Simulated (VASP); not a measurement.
# In3Sb: single point with PBEsol

The system is In3Sb.

```xyz
4
Lattice="4.8370 0.0000 0.0000 0.0000 4.8370 0.0000 0.0000 0.0000 4.8370" Properties=species:S:1:pos:R:3 pbc="T T T"
In    2.4185    2.4185    0.0000
In    2.4185    0.0000    2.4185
In    0.0000    2.4185    2.4185
Sb    0.0000    0.0000    0.0000
```

| Quantity | Value |
| --- | --- |
| Program | VASP 6.6.1 |
| Task | single point |
| Functional | PBEsol |
| Potentials or basis | VASP PAW PBE potentials, release 64 (In_d, Sb) |
| Cutoff | 520 eV |
| k mesh | 10 × 10 × 10 |
| Occupations | gaussian, width 0.5 eV |
| Spin | no spin polarisation |

- Pressure: -2.7 GPa
- Band gap on the k mesh: zero (bands 22 and 23 overlap by 3.52 eV)

Levels at points of the mesh, in eV from the Fermi level:
```tsv
k point	band 19	band 20	band 21	band 22	band 23	band 24	band 25	band 26
(0.00, 0.00, 0.00)	-2.79	-2.79	-2.35	-2.35	2.29	2.29	2.29	3.84
(0.50, 0.00, 0.00)	-1.79	-1.51	-1.51	-0.17	-0.17	0.20	1.10	4.39
(0.50, 0.50, 0.00)	-5.64	-0.56	-0.10	0.30	0.30	1.37	1.57	1.57
(0.50, 0.50, 0.50)	-4.38	-3.91	-3.91	-3.91	-3.06	5.25	5.25	5.25
```

Wall time 74 s on 1 thread of Intel(R) Xeon(R) 6975P-C (Granite Rapids), with other jobs on the host, peak memory 0.31 GiB.

Caveat: so wide a smearing shifts energies and pressures; the PAW data sets were made with another functional, which shifts forces and pressure a little; spin-orbit coupling is left out, which moves the levels of the heavy elements.
